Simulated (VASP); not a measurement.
A run of VASP 6.6.1:

POSCAR

```
BAs
1.0
   -0.0159457840      2.3759218234      2.3759218234
    2.3759218234     -0.0159457840      2.3759218234
    2.3759218234      2.3759218234     -0.0159457840
B As
1 1
Direct
   -0.0002922511     -0.0002922511     -0.0002922511
    0.2502922511      0.2502922511      0.2502922511
```

Contents of INCAR.step1:

```
PREC = Accurate
ENCUT = 520
EDIFF = 1E-5
ISMEAR = 0
SIGMA = 0.01
LREAL = False
LASPH = True
NELM = 100
ALGO = Normal
ISIF = 2
LWAVE = True
LCHARG = False
NBANDS = 11
GGA = PE
```

INCAR.step2

```
PREC = Accurate
ENCUT = 520
EDIFF = 1E-6
ISMEAR = 0
SIGMA = 0.01
LREAL = False
LASPH = True
NELM = 100
ALGO = Normal
ISIF = 2
LWAVE = False
LCHARG = False
GGA = PE
LHFCALC = True
HFSCREEN = 0.2079
PRECFOCK = Normal
NBANDS = 11
ISTART = 1
```

The input KPOINTS:

```
regular mesh
0
Gamma
  6 6 6
```

Potentials or basis: VASP PAW PBE potentials, release 64 (B, As).

The run is started by

```sh
$ cat potpaw_PBE.64/B/POTCAR potpaw_PBE.64/As/POTCAR > POTCAR
$ cp INCAR.step1 INCAR
$ mpirun -np 1 vasp_std > vasp.out
$ cp INCAR.step2 INCAR
$ mpirun -np 1 vasp_std > vasp.out
```

Hardware: 1 thread of Intel Xeon 8259CL, on a shared host.

**Question.** Estimate the wall time of this run.

**Answer.** Run time: 23 min on 1 thread of Intel Xeon 8259CL, on a shared host, peak memory 0.28 GiB. Counts: k points 32.
